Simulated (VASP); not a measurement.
Crystal: LiCl.

```xyz
4
Lattice="2.0821 1.2021 6.8000 -2.0821 1.2021 6.8000 0.0000 -2.4042 6.8000" Properties=species:S:1:pos:R:3 pbc="T T T"
Li    0.0000    0.0000   17.8500
Li    0.0000    0.0000    2.5500
Cl    0.0000    0.0000    5.1000
Cl    0.0000    0.0000   15.3000
```

This cell differs from its parent crystal: atoms taken out.

* Program: VASP 6.6.1
* Task: relaxation of cell and atoms
* Functional: PBE
* Potentials or basis: VASP PAW PBE potentials, release 64 (Li_sv, Cl)
* Cutoff: 600 eV
* k mesh: 6 × 6 × 6
* Occupations: gaussian, width 0.1 eV
* Spin: no spin polarisation

At the start: pressure -3.2 GPa; volume 25.53 Å³/atom.

Problem. How do energy, volume and symmetry change on relaxing?

Solution. Over 11 steps the energy falls by 119.0 meV/atom and the volume is 23.03 Å³/atom (-9.8 %); space group R-3m (No. 166, to 0.1 Å) before and after.

Step by step:
| step | energy change (eV) | largest force (eV/Å) | pressure (GPa) | volume (Å³) |
| --- | --- | --- | --- | --- |
| 1 | 0.0000 | 1.1312 | -3.18 | 102.11 |
| 2 | -0.2491 | 0.7321 | -1.82 | 94.80 |
| 3 | -0.3616 | 0.5268 | 0.99 | 85.93 |
| 4 | -0.3628 | 0.5122 | 0.67 | 86.70 |
| 5 | -0.4008 | 0.3840 | 0.56 | 87.30 |
| 6 | -0.4614 | 0.1023 | 0.44 | 89.09 |
| 7 | -0.4674 | 0.0812 | 0.45 | 89.74 |
| 8 | -0.4679 | 0.0714 | 0.46 | 89.99 |
| 9 | -0.4748 | 0.0711 | -0.07 | 92.16 |
| 10 | -0.4749 | 0.0707 | -0.14 | 92.46 |
| 11 | -0.4760 | 0.0216 | 0.00 | 92.14 |

Final structure:
```cif
data_structure
_symmetry_space_group_name_H-M 'P 1'
_symmetry_Int_Tables_number 1
_cell_length_a 6.9291
_cell_length_b 6.9291
_cell_length_c 6.9291
_cell_angle_alpha 33.881
_cell_angle_beta 33.881
_cell_angle_gamma 33.881
_cell_volume 92.14
loop_
_atom_site_label
_atom_site_type_symbol
_atom_site_fract_x
_atom_site_fract_y
_atom_site_fract_z
_atom_site_occupancy
Li1 Li 0.88771 0.88771 0.88771 1
Li2 Li 0.11229 0.11229 0.11229 1
Cl1 Cl 0.23920 0.23920 0.23920 1
Cl2 Cl 0.76080 0.76080 0.76080 1
```

Caveat: the cell differs from its parent crystal (atoms taken out); the cutoff is under 1.25 times the usual one of these potentials, so pressure, stress and relaxed cells hold a basis-set (Pulay) error.

Timing: the PBE cell relaxation behind this (4 atoms in its input) took 6.6 min on one MPI rank of Intel Xeon 6975P-C (Granite Rapids). Launch command: `mpirun -np 1 vasp_std > vasp.out`. The host was shared with other jobs.
